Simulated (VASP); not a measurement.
A run of VASP 6.6.1:

The input POSCAR:

```
RbBr
1.0
    5.8901391669      0.0000000000      0.0000000000
   -2.9450695835      5.1010101504      0.0000000000
    0.0000000000      0.0000000000      6.8703324972
Rb Br
2 2
Direct
    0.3445118791      0.6395111760     -0.0497917677
    0.6818020246      0.3337991789      0.4356876470
    0.3378186788      0.6871678151      0.4405361751
    0.6340351926      0.3413802264      0.9228093404
```

File INCAR.step1:

```
PREC = Accurate ; ENCUT = 520
ISMEAR = -1 ; SIGMA = 0.146
LREAL = F ; LASPH = T
NELM = 60 ; NBANDS = 24
GGA = PE ; ALGO = Normal
EDIFF = 1E-4 ; LWAVE = T
LCHARG = F
```

The input INCAR.step2:

```
PREC = Accurate ; ENCUT = 520
EDIFF = 1E-7 ; ISMEAR = -1
SIGMA = 0.146 ; LREAL = F
LASPH = T ; NELM = 60
ALGO = Normal ; ISIF = 2
LWAVE = F ; LCHARG = F
METAGGA = R2SCAN ; LMIXTAU = T
NBANDS = 24 ; ISTART = 1
```

The input KPOINTS:

```
regular mesh
0
Gamma
  6 6 2
```

Potentials or basis: VASP PAW PBE potentials, release 64 (Rb_sv, Br).

Run with:

```console
$ cat potpaw_PBE.64/Rb_sv/POTCAR potpaw_PBE.64/Br/POTCAR > POTCAR
$ cp INCAR.step1 INCAR
$ mpirun -np 1 vasp_std > vasp.out
$ cp INCAR.step2 INCAR
$ mpirun -np 1 vasp_std > vasp.out
```

Hardware: 1 thread of Intel Xeon 8259CL (shared host).

Task: Estimate the wall time of this run.

Result: Wall time 32 min on 1 thread of Intel Xeon 8259CL (shared host), peak memory 0.46 GiB. Counts: k points 40.
